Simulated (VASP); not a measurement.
# Rh (Im-3m) in VASP: a series of runs, part 2 of 2

VASP 6.6.1.

**3. Electric field gradients, r2SCAN**

This run uses another cell than the first one, of 14.47 Å³/atom.

The input, POSCAR:

```
Rh
1.0
   -1.5352276116      1.5352276116      1.5352276116
    1.5352276116     -1.5352276116      1.5352276116
    1.5352276116      1.5352276116     -1.5352276116
Rh
1
Direct
    0.0000000000      0.0000000000      0.0000000000
```

The input, INCAR.step1:

```
SYSTEM = Rh
PREC = Accurate
ENCUT = 510
ISMEAR = -1
SIGMA = 0.05
LREAL = .False.
LASPH = .True.
NELM = 120
NBANDS = 14
GGA = PE
ALGO = Normal
EDIFF = 1E-5
LWAVE = .True.
LCHARG = .False.
GGA_COMPAT = .False.
```

The input, INCAR.step2:

```
SYSTEM = Rh
PREC = Accurate
ENCUT = 510
EDIFF = 1E-8
ISMEAR = -1
SIGMA = 0.05
LREAL = .False.
LASPH = .True.
NELM = 120
ALGO = Normal
ISIF = 2
LWAVE = .False.
LCHARG = .False.
METAGGA = R2SCAN
LMIXTAU = .True.
LEFG = .True.
NBANDS = 14
ISTART = 1
GGA_COMPAT = .False.
```

The input, KPOINTS:

```
regular mesh
0
Gamma
  16 16 16
  0 0 0
```

Potentials or basis: VASP PAW PBE potentials, release 64 (Rh_sv_GW).

The run is started by

```
cat potpaw_PBE.64/Rh_sv_GW/POTCAR > POTCAR
cp INCAR.step1 INCAR
mpirun -np 1 vasp_std > vasp.out
cp INCAR.step2 INCAR
mpirun -np 1 vasp_std > vasp.out
```

OUTCAR:

```text
SYSTEM = Rh
   PREC = Accurate
   ENCUT = 510
   EDIFF = 1E-8
   ISMEAR = -1
   LREAL = .False.
   LASPH = .True.
   NELM = 120
   ISIF = 2
   METAGGA = R2SCAN
   ISTART = 1

 ion  position               nearest neighbor table
   1  0.000  0.000  0.000-

  LATTYP: Found a body centered cubic cell.
 ALAT       =     3.0704552232

  Lattice vectors:

 A1 = (  -1.5352276116,   1.5352276116,   1.5352276116)
 A2 = (   1.5352276116,  -1.5352276116,   1.5352276116)
 A3 = (   1.5352276116,   1.5352276116,  -1.5352276116)

[... 611 lines left out ...]
    total drift:                                0.000000     -0.000000      0.000000

  FREE ENERGIE OF THE ION-ELECTRON SYSTEM (eV)
  ---------------------------------------------------
  free  energy   TOTEN  =       -22.9041458608 eV

  energy  without entropy=      -22.8831120124  energy(sigma->0) =      -22.89362894

 Electric field gradients (V/A^2)
---------------------------------------------------------------------
 ion       V_xx      V_yy      V_zz      V_xy      V_xz      V_yz
---------------------------------------------------------------------
   1      -0.000    -0.000     0.000     0.001     0.001     0.001
---------------------------------------------------------------------

 Electric field gradients after diagonalization (V/A^2)
 (convention: |V_zz| > |V_xx| > |V_yy|)
----------------------------------------------------------------------
 ion       V_xx      V_yy      V_zz     asymmetry (V_yy - V_xx)/ V_zz
----------------------------------------------------------------------
   1      -0.001    -0.001     0.002       0.000
----------------------------------------------------------------------

           NMR quadrupolar parameters

 Cq : quadrupolar parameter    Cq=e*Q*V_zz/h
 eta: asymmetry parameters     (V_yy - V_xx)/ V_zz
 Q  : nuclear electric quadrupole moment in mb (millibarn)
----------------------------------------------------------------------
 ion       Cq(MHz)       eta       Q (mb)
----------------------------------------------------------------------
   1       0.000       0.000       1.000
----------------------------------------------------------------------
```

OUTCAR.step1:

```text
SYSTEM = Rh
   PREC = Accurate
   ENCUT = 510
   ISMEAR = -1
   LREAL = .False.
   LASPH = .True.
[... 624 lines left out ...]
 -----------------------------------------------------------------------------------
      0.00000      0.00000      0.00000         0.000000     -0.000000      0.000000
 -----------------------------------------------------------------------------------
    total drift:                                0.000000      0.000000      0.000000

  FREE ENERGIE OF THE ION-ELECTRON SYSTEM (eV)
  ---------------------------------------------------
  free  energy   TOTEN  =        -6.0620942876 eV

  energy  without entropy=       -6.0386820065  energy(sigma->0) =       -6.05038815
```

OSZICAR.step1:

```text
N       E                     dE             d eps       ncg     rms          rms(c)
DAV:   1     0.235874894090E+03    0.23587E+03   -0.99081E+03  4266   0.148E+03
DAV:   2     0.527775742138E+01   -0.23060E+03   -0.21076E+03  4120   0.627E+02
DAV:   3    -0.674994552806E+01   -0.12028E+02   -0.11513E+02  5856   0.136E+02
DAV:   4    -0.704311969868E+01   -0.29317E+00   -0.29274E+00  4708   0.238E+01
DAV:   5    -0.706387906170E+01   -0.20759E-01   -0.20758E-01  6806   0.594E+00    0.491E+01
DAV:   6    -0.609662388002E+01    0.96726E+00   -0.20162E+00  6312   0.322E+01    0.201E+01
DAV:   7    -0.606594285084E+01    0.30681E-01   -0.49573E-02  6046   0.303E+00    0.749E+00
DAV:   8    -0.606208860025E+01    0.38543E-02   -0.10468E-02  5236   0.264E+00    0.196E-01
DAV:   9    -0.606210100642E+01   -0.12406E-04   -0.25519E-04  6114   0.262E-01    0.849E-02
DAV:  10    -0.606209428755E+01    0.67189E-05   -0.11398E-05  3794   0.602E-02
   1 F= -.60620943E+01 E0= -.60503881E+01  d E =-.234123E-01
```

Wall time 66 s (1 thread of Intel Xeon 6975P-C (Granite Rapids), shared host); peak memory 0.16 GiB.

What came out:

```
Free energy                             : -22.9041 eV
Pressure                                : -9.6 GPa
Band gap on the k mesh                  : zero (an odd number of electrons rules out a gap without spin polarisation)
Largest electric field gradient by atom : under 0.05 V/Å² on every atom
```

Caveat: the cell stands under tension; the PAW data sets were made with another functional, which shifts forces and pressure a little.

**4. Electric field gradients, r2SCAN**

The input, POSCAR:

```
Rh
1.0
   -1.5144787490      1.5144787490      1.5144787490
    1.5144787490     -1.5144787490      1.5144787490
    1.5144787490      1.5144787490     -1.5144787490
Rh
1
Direct
    0.0000000000      0.0000000000      0.0000000000
```

The input, INCAR.step1:

```
PREC     = Accurate       # precision mode
ENCUT    = 510            # plane-wave cutoff, eV
ISMEAR   = -1             # smearing method
SIGMA    = 0.05           # smearing width, eV
LREAL    = False          # projectors in reciprocal space
LASPH    = True           # aspherical terms in the spheres
NELM     = 120            # most SCF steps
NBANDS   = 14             # bands
GGA      = PE             # functional
ALGO     = Normal         # electronic algorithm
EDIFF    = 1E-5           # SCF threshold, eV
LWAVE    = True           # write WAVECAR
LCHARG   = False          # write CHGCAR
GGA_COMPAT= False
```

The input, INCAR.step2:

```
PREC     = Accurate       # precision mode
ENCUT    = 510            # plane-wave cutoff, eV
EDIFF    = 1E-8           # SCF threshold, eV
ISMEAR   = -1             # smearing method
SIGMA    = 0.05           # smearing width, eV
LREAL    = False          # projectors in reciprocal space
LASPH    = True           # aspherical terms in the spheres
NELM     = 120            # most SCF steps
ALGO     = Normal         # electronic algorithm
ISIF     = 2              # what is computed and relaxed
LWAVE    = False          # write WAVECAR
LCHARG   = False          # write CHGCAR
METAGGA  = R2SCAN         # meta-GGA
LMIXTAU  = True         
LEFG     = True         
NBANDS   = 14             # bands
ISTART   = 1            
GGA_COMPAT= False
```

The input, KPOINTS:

```
regular mesh
0
Gamma
  16 16 16
```

Potentials or basis: VASP PAW PBE potentials, release 64 (Rh_sv_GW).

The run is started by

```
cat potpaw_PBE.64/Rh_sv_GW/POTCAR > POTCAR
cp INCAR.step1 INCAR
mpirun -np 1 vasp_std > vasp.out
cp INCAR.step2 INCAR
mpirun -np 1 vasp_std > vasp.out
```

OUTCAR:

```text
PREC = Accurate
   ENCUT = 510
   EDIFF = 1E-8
   ISMEAR = -1
   LREAL = False
   LASPH = True
   NELM = 120
   ISIF = 2
   METAGGA = R2SCAN
   ISTART = 1

 ion  position               nearest neighbor table
   1  0.000  0.000  0.000-

  LATTYP: Found a body centered cubic cell.
 ALAT       =     3.0289574980

  Lattice vectors:

 A1 = (  -1.5144787490,   1.5144787490,   1.5144787490)
[... 614 lines left out ...]
    total drift:                                0.000000     -0.000000      0.000000

  FREE ENERGIE OF THE ION-ELECTRON SYSTEM (eV)
  ---------------------------------------------------
  free  energy   TOTEN  =       -22.9087501237 eV

  energy  without entropy=      -22.8886552353  energy(sigma->0) =      -22.89870268

 Electric field gradients (V/A^2)
---------------------------------------------------------------------
 ion       V_xx      V_yy      V_zz      V_xy      V_xz      V_yz
---------------------------------------------------------------------
   1       0.000    -0.000    -0.000    -0.001    -0.001    -0.001
---------------------------------------------------------------------

 Electric field gradients after diagonalization (V/A^2)
 (convention: |V_zz| > |V_xx| > |V_yy|)
----------------------------------------------------------------------
 ion       V_xx      V_yy      V_zz     asymmetry (V_yy - V_xx)/ V_zz
----------------------------------------------------------------------
   1       0.001     0.001    -0.002       0.000
----------------------------------------------------------------------

           NMR quadrupolar parameters

 Cq : quadrupolar parameter    Cq=e*Q*V_zz/h
 eta: asymmetry parameters     (V_yy - V_xx)/ V_zz
 Q  : nuclear electric quadrupole moment in mb (millibarn)
----------------------------------------------------------------------
 ion       Cq(MHz)       eta       Q (mb)
----------------------------------------------------------------------
   1      -0.000       0.000       1.000
----------------------------------------------------------------------
```

OUTCAR.step1:

```text
PREC = Accurate
   ENCUT = 510
   ISMEAR = -1
   LREAL = False
   LASPH = True
   NELM = 120
[... 622 lines left out ...]
 POSITION                                       TOTAL-FORCE (eV/Angst)
 -----------------------------------------------------------------------------------
      0.00000      0.00000      0.00000         0.000000      0.000000      0.000000
 -----------------------------------------------------------------------------------
    total drift:                               -0.000000     -0.000000      0.000000

  FREE ENERGIE OF THE ION-ELECTRON SYSTEM (eV)
  ---------------------------------------------------
  free  energy   TOTEN  =        -6.0442507714 eV

  energy  without entropy=       -6.0219070921  energy(sigma->0) =       -6.03307893
```

Run time: 1.7 min. Hardware: 1 thread of AMD EPYC 7R13 (Zen 3), shared host; peak memory 0.13 GiB.

Results:

| Item | Value |
| --- | --- |
| Free energy | -22.9088 eV |
| Pressure | 0.5 GPa |
| Band gap on the k mesh | zero (an odd number of electrons rules out a gap without spin polarisation) |
| Largest electric field gradient by atom | under 0.05 V/Å² on every atom |

Caveat: the PAW data sets were made with another functional, which shifts forces and pressure a little.
